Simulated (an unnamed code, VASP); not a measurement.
# ZrC3: VASP beside the unnamed code

```
Zr C
1.0
     2.23156    1.28839    2.61738
    -2.23156    1.28839    2.61738
     0.00000   -2.57678    2.61738
Zr C
1 3
Direct
  0.00000 0.00000 0.00000
  0.50000 0.31040 0.68960
  0.31040 0.68960 0.50000
  0.68960 0.50000 0.31040
```

Alike in both runs: functional PBE; k mesh 12 × 12 × 12; occupations gaussian, width 0.1 eV; no spin polarisation.

The unnamed code relaxed the structure, and its values are those at the end. VASP's run is a single point on that final structure, the one shown.

|  | VASP | unnamed code |
| --- | --- | --- |
| version | VASP 6.6.1 | unnamed code |
| potentials or method | VASP PAW PBE potentials, release 64 (Zr_sv, C_h) | scalar-relativistic, plane waves, PAW |
| plane-wave cutoff (eV) | 1300 | 420 |
| valence electrons in the cell | 24 | 24 |

The unnamed code gave:

| Item | Value |
| --- | --- |
| gap on the k mesh at the Fermi level (eV) | none |
| pressure (GPa) | 0.0 |

**Question.** Estimate VASP's values.

**Answer.** gap on the k mesh at the Fermi level (eV): none; pressure (GPa): 0.1.

A gap of «none» marks a metal or a gap that the smearing closes. With one functional, cell and mesh, what is left measures potentials, basis and numerics.

How long it took:

- unnamed code: 70 s of wall time on 1 thread of an AMD EPYC 7R43 (Zen 3), started by `dft run input.yaml --threads 1 --pin off --max-ram 2560MiB --backend cpu --events-out ev --progress --plain --runs-dir out`.

Each run was timed once on a shared host, so it is rough. The unnamed code's time covers its whole relaxation, of 4 steps. The unnamed code was a development build. These times show the scale of the cost.
